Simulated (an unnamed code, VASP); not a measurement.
## MgSe in VASP and in the unnamed code

```xyz
2
Lattice="0.0000 2.9358 2.9358 2.9358 0.0000 2.9358 2.9358 2.9358 0.0000" Properties=species:S:1:pos:R:3 pbc="T T T"
Mg    0.0000    0.0000    0.0000
Se    1.4679    1.4679    1.4679
```

Alike in both runs: functional LDA; k mesh 8 × 8 × 8; occupations gaussian, width 0.02 eV; no spin polarisation.

The unnamed code relaxed the structure, and its values are those at the end. VASP's run is a single point on that final structure, the one shown.

|  | VASP | unnamed code |
| --- | --- | --- |
| version | VASP 6.6.1 | unnamed code |
| potentials or method | VASP PAW LDA potentials, release 64 (Mg, Se), cutoff 600 eV | scalar-relativistic, plane waves, PAW |
| valence electrons in the cell | 8 | 26 |

The unnamed code gave:

| Property | Result |
| --- | --- |
| gap on the k mesh at the Fermi level (eV) | 2.55 |
| least direct gap on the mesh (eV) | 2.55 |
| pressure (GPa) | 0.0 |

Problem. Which values does VASP return?

Solution. gap on the k mesh at the Fermi level (eV): 2.57; least direct gap on the mesh (eV): 2.57; pressure (GPa): -0.2.

The unnamed code warns that its potentials were made for another functional, while VASP's fit it. LDA's correlation is that of Perdew and Zunger in VASP and of Perdew and Wang (1992) in the unnamed code. VASP's potentials hold 8 valence electrons a cell and the unnamed code's 26, so a difference there can come from the potentials and not from the codes.

How long it took:

- unnamed code: 9.7 s of wall time on 2 threads of an Intel Xeon Platinum 8259CL (Skylake/Cascade Lake), started by `dft run input.yaml --threads 2 --pin off --max-ram 5120MiB --backend cpu --events-out ev --progress --plain --runs-dir out`.

Each run was timed once on a host shared with other jobs, which can slow it. The unnamed code's time covers its whole relaxation, of 4 steps. The unnamed code was a development build. These times show the scale of the cost.
